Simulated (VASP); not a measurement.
**Co: single point with PBE**

Crystal: Co.

```
CELL_PARAMETERS angstrom
2.50540 0.00000 0.00000
-1.25270 2.16974 0.00000
0.00000 0.00000 4.17109
ATOMIC_POSITIONS crystal
Co 0.33333 0.66667 0.25000
Co 0.66667 0.33333 0.75000
```

This cell differs from its parent crystal: z stretched by +2 %, then relaxed in part.

```
Program                : VASP 6.6.1
Task                   : single point
Functional             : PBE
Potentials or basis    : VASP PAW PBE potentials, release 64 (Co)
Cutoff                 : 520 eV
k mesh                 : 21 × 21 × 11
Occupations            : fermi-dirac, width 0.05 eV
Spin                   : collinear spin, ferromagnetic start
Starting moments       : [2.0, 2.0] μB
Dipole correction      : no
Further INCAR settings : ALGO = Normal; EDIFF = 1e-06; NBANDS = 20
```

```yaml
Pressure: -8.5 GPa
Net_moment: 3.30 μB per cell
Site_moments: Co +1.68 μB
Valence_electrons_inside_the_program's_atomic_spheres: Co 8.19
```

Stress tensor (GPa, compression positive):
```
 -6.11   0.00   0.00
  0.00  -6.11   0.00
  0.00   0.00 -13.25
```

Levels at points of the mesh, in eV from the Fermi level:
Spin up:
```
           k point  band 9  band 10  band 11  band 12  band 13  band 14
(0.00, 0.00, 0.00)   -1.87    -0.95    -0.95    -0.36     5.54    21.97
```
Spin down:
```tsv
k point	band 5	band 6	band 7	band 8	band 9	band 10
(0.00, 0.00, 0.00)	-0.87	-0.57	-0.57	-0.44	-0.02	-0.02
```

Wall time 4.2 min on 1 thread of AMD EPYC (Zen 3), on a shared host, peak memory 0.26 GiB.

Caveat: the cell differs from its parent crystal (z stretched by +2 %, then relaxed in part); the stress differs along the axes, from -13 to -6 GPa.
